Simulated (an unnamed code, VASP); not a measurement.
## One calculation of MgSnO4, two programs

```
Mg Sn O
1.0
     4.51170    0.00000    0.00000
     0.00000    4.51170    0.00000
     0.00000    0.00000    4.29800
Mg Sn O
1 1 4
Direct
  0.50000 0.50000 0.50000
  0.00000 0.00000 0.50000
  0.00000 0.50000 0.20008
  0.50000 0.00000 0.79992
  0.00000 0.50000 0.79992
  0.50000 0.00000 0.20008
```

Alike in both runs: task relaxation of cell and atoms; functional PBE; k mesh 4 × 4 × 4; occupations gaussian, width 0.1 eV; no spin polarisation.

|  | VASP | unnamed code |
| --- | --- | --- |
| version | VASP 6.6.1 | unnamed code |
| potentials or method | VASP PAW PBE potentials, release 64 (Mg, Sn_d, O) | scalar-relativistic, plane waves, PAW |
| plane-wave cutoff (eV) | 600 | 420 |
| valence electrons in the cell | 40 | 48 |

The unnamed code gave:

- gap on the k mesh at the Fermi level, each at its own relaxed structure (eV): none
- relaxed volume (Å³/atom): 11.37
- relaxed length of the cell vector where the two differ most in proportion (Å): 4.296

Estimate VASP's values.

gap on the k mesh at the Fermi level, each at its own relaxed structure (eV): none; relaxed volume (Å³/atom): 11.34; relaxed length of the cell vector where the two differ most in proportion (Å): 4.280.

A gap of «none» marks a metal or a gap that the smearing closes. VASP's potentials hold 40 valence electrons a cell and the unnamed code's 48, so a difference there can come from the potentials and not from the codes.

The k mesh is coarse, so the values compare programs but aren't converged. Noted on VASP's run: the volume moved by over 15 %.

Run times:

- unnamed code: 209 s of wall time on 1 thread of an Intel Xeon at 2.5 GHz (Skylake/Cascade Lake), started by `dft run input.yaml --threads 1 --pin off --max-ram 2560MiB --backend cpu --events-out ev --progress --plain --runs-dir out`.

Each time is that of a single run on a host shared with other jobs, which can slow it. The unnamed code's time covers its whole relaxation, of 17 steps. The unnamed code was a development build. These times show the scale of the cost.
